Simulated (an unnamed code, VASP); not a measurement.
## One calculation of Mo30Ru, two programs

```xyz
31
Lattice="0.0000 6.3226 6.3226 6.3226 0.0000 6.3226 6.3226 6.3226 0.0000" Properties=species:S:1:pos:R:3 pbc="T T T"
Mo   -0.0078   -0.0106   -0.0095
Mo    1.5588    1.5559    1.5570
Mo    3.1183    3.1153    3.1166
Mo    3.1655    3.1627   -0.0382
Mo    4.7426    4.7397    1.5946
Mo    6.2849    6.2820    3.2000
Mo    7.9097    7.9069    4.7373
Mo    3.1655   -0.0395    3.1639
Mo    4.7427    1.5934    4.7410
Mo    6.2848    3.1989    6.2831
Mo    7.9096    4.7362    7.9081
Mo    6.2548    3.2033    3.2044
Mo    7.8830    4.7211    4.7224
Mo    9.4919    6.3160    6.3171
Mo   11.0679    7.8921    7.8933
Mo   -0.0367    3.1626    3.1638
Mo    1.5963    4.7398    4.7410
Mo    3.2018    6.2821    6.2832
Mo    4.7391    7.9068    7.9081
Mo    3.2061    6.2519    3.2044
Mo    4.7240    7.8801    4.7223
Mo    6.3188    9.4890    6.3171
Mo    7.8949   11.0651    7.8933
Mo    3.2060    3.2031    6.2533
Mo    4.7238    4.7211    7.8813
Mo    6.3188    6.3159    9.4902
Mo    7.8950    7.8920   11.0662
Mo    7.9365    7.9337    7.9349
Mo    9.4726    9.4698    9.4711
Mo   11.0726   11.0697   11.0710
Ru    6.3772    6.3742    6.3754
```

Alike in both runs: functional PBE; k mesh 1 × 1 × 1; occupations methfessel-paxton of order 1, width 0.1 eV; no spin polarisation.

The unnamed code relaxed the structure, and its values are those at the end. VASP's run is a single point on that final structure, the one shown.

```csv
,VASP,unnamed code
version,VASP 6.6.1,unnamed code
potentials or method,"VASP PAW PBE potentials, release 64 (Mo_sv, Ru_pv), cutoff 400 eV",plane-wave PAW DFT
valence electrons in the cell,434,436
```

```csv
,VASP,unnamed code,unnamed code less VASP
rms of the force components (eV/Å),0.005,0.002,-0.0028
```

VASP's potentials hold 434 valence electrons a cell and the unnamed code's 436, so a difference there can come from the potentials and not from the codes.

Time and hardware:

|  | unnamed code | VASP |
| --- | --- | --- |
| wall time | 5.7 s | not given |
| run on | 8 threads | 1 core |
| processor | Intel Xeon 6975P-C (Granite Rapids) | Intel Xeon 8259CL |
| launch command | `dft run input.yaml --threads 8 --pin off --max-ram 18841MiB --backend cpu --events-out ev --progress --plain --runs-dir out` | `mpirun -np 1 vasp_gam > vasp.out` |

Each time is that of a single run on a host shared with other jobs, which can slow it. The unnamed code's time covers its whole relaxation, of 6 steps. The unnamed code was a development build. These times show the scale of the cost.
